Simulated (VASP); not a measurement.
Input of a VASP 6.6.1 run:

File INCAR:

```
SYSTEM = B19N17
PREC = Accurate ; ENCUT = 520
EDIFF = 1E-6 ; ISMEAR = 0
SIGMA = 0.01 ; LREAL = Auto
LASPH = .True. ; NELM = 120
ALGO = Normal ; ISIF = 2
LWAVE = .False. ; LCHARG = .False.
GGA = PE ; NBANDS = 95
GGA_COMPAT = .False.
```

KPOINTS

```
Automatic mesh
0
Gamma
  1 1 1
  0.25 0.25 0.25
```

The input POSCAR:

```
B19N17
1.0
    7.4650312844      0.0000000000      0.0000000000
   -3.7325156422      6.4649067324      0.0000000000
    0.0000000000      0.0000000000      6.4954828762
B N
19 17
Direct
    0.1843084496      0.2590776894      0.2575491845
    0.1462643066      0.0735165107      0.7423184784
    0.1835577104      0.5914733948      0.2340690708
    0.1461828137      0.4072261818      0.7436174827
    0.1832776349      0.9262399320      0.2347435404
    0.1465814508      0.7406125556      0.7347085122
    0.5130105180      0.2479841073      0.3119865267
    0.4795074685      0.0737004100      0.7429033136
    0.5123639029      0.5990738117      0.3144073969
    0.4741223576      0.4043266551      0.7194160635
    0.6362486492      0.4855904110      0.4146279013
    0.5148527861      0.9244497468      0.2373988879
    0.4794480579      0.7403422041      0.7443670223
    0.8485761000      0.2580073806      0.2463912486
    0.8139773512      0.0743565451      0.7435539768
    0.8595390883      0.5967286318      0.2835773158
    0.8140555488      0.4049393628      0.7178926701
    0.8483931933      0.9244230052      0.2483480852
    0.8139918632      0.7435275025      0.7185445159
    0.0360283745      0.1848108060      0.7430386826
    0.2942990241      0.1463445184      0.2610950933
    0.0348736516      0.5177110965      0.7334342231
    0.2944186221      0.4827118719      0.2591029634
    0.0349508485      0.8507842452      0.7311396314
    0.2926282760      0.8137121104      0.2314818453
    0.3682372996      0.1835848890      0.7455450060
    0.6251457438      0.1460747649      0.2503255623
    0.3683753491      0.5182710860      0.7465359287
    0.3692316615      0.8512937045      0.7422584062
    0.6245501226      0.8142443991      0.2542347438
    0.7029595301      0.1851333997      0.7397903800
    0.9600807652      0.1476790368      0.2431010567
    0.6997585995      0.5166043121      0.6818306306
    0.9609062569      0.4811651690      0.2369961462
    0.7028311755      0.8511373880      0.7416745339
    0.9614015679      0.8147376289      0.2376447385
```

Potentials or basis: VASP PAW PBE potentials, release 64 (B, N).

The run is started by

```console
$ cat potpaw_PBE.64/B/POTCAR potpaw_PBE.64/N/POTCAR > POTCAR
$ mpirun -np 1 vasp_std > vasp.out
```

(1) Predict the band gap on the k mesh.

(2) Predict the largest force.

Answers

(1) 2.36 eV.

(2) 0.319 eV/Å.

Timing: the PBE single point behind this (36 atoms in its input) took 9.4 min (wall time) on one MPI rank of Intel Xeon 8481C. The host was shared with other jobs, which can slow a run.
